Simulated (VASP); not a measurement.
Set up this calculation in VASP 6.6.1, as the native input.

* Task: single point
* Functional: PBEsol
* Potentials or basis: VASP PAW PBE potentials, release 64 (Ra_sv, Si)
* Cutoff: 500 eV
* k mesh: 4 × 4 × 4
* Occupations: gaussian, width 0.05 eV
* Spin: no spin polarisation
* Dipole correction: no
* Further INCAR settings: ALGO = Normal; EDIFF = 1e-06; NBANDS = 16

The structure of RaSi2 lies in POSCAR:

```
RaSi2
1.0
    0.0000000000      3.7636421628      3.7636421628
    3.7636421628      0.0000000000      3.7636421628
    3.7636421628      3.7636421628      0.0000000000
Ra Si
1 2
Direct
    0.0000000000      0.0000000000      0.0000000000
    0.2500000000      0.2500000000      0.2500000000
    0.7500000000      0.7500000000      0.7500000000
```

One way to write it, as run:

INCAR

```
PREC = Accurate
ENCUT = 500
EDIFF = 1E-6
ISMEAR = 0
SIGMA = 0.05
LREAL = False
LASPH = True
NELM = 120
ALGO = Normal
ISIF = 2
LWAVE = False
LCHARG = False
GGA = PS
NBANDS = 16
GGA_COMPAT = False
```

KPOINTS

```
Automatic mesh
0
Gamma
  4 4 4
```

Potentials or basis: VASP PAW PBE potentials, release 64 (Ra_sv, Si).

The run is started by

```bash
$ cat potpaw_PBE.64/Ra_sv/POTCAR potpaw_PBE.64/Si/POTCAR > POTCAR
$ mpirun -np 1 vasp_std > vasp.out
```

It gave:

- Pressure: -1.8 GPa
- Band gap on the k mesh: zero (bands 9 and 10 overlap by 0.33 eV)

Caveat: the k points lie up to 0.36 Å⁻¹ apart; the PAW data sets were made with another functional, which shifts forces and pressure a little; spin-orbit coupling is left out, which moves the levels of the heavy elements.

Run time: 22 s on 1 thread of Intel Xeon 8259CL, on a shared host, peak memory 0.24 GiB.
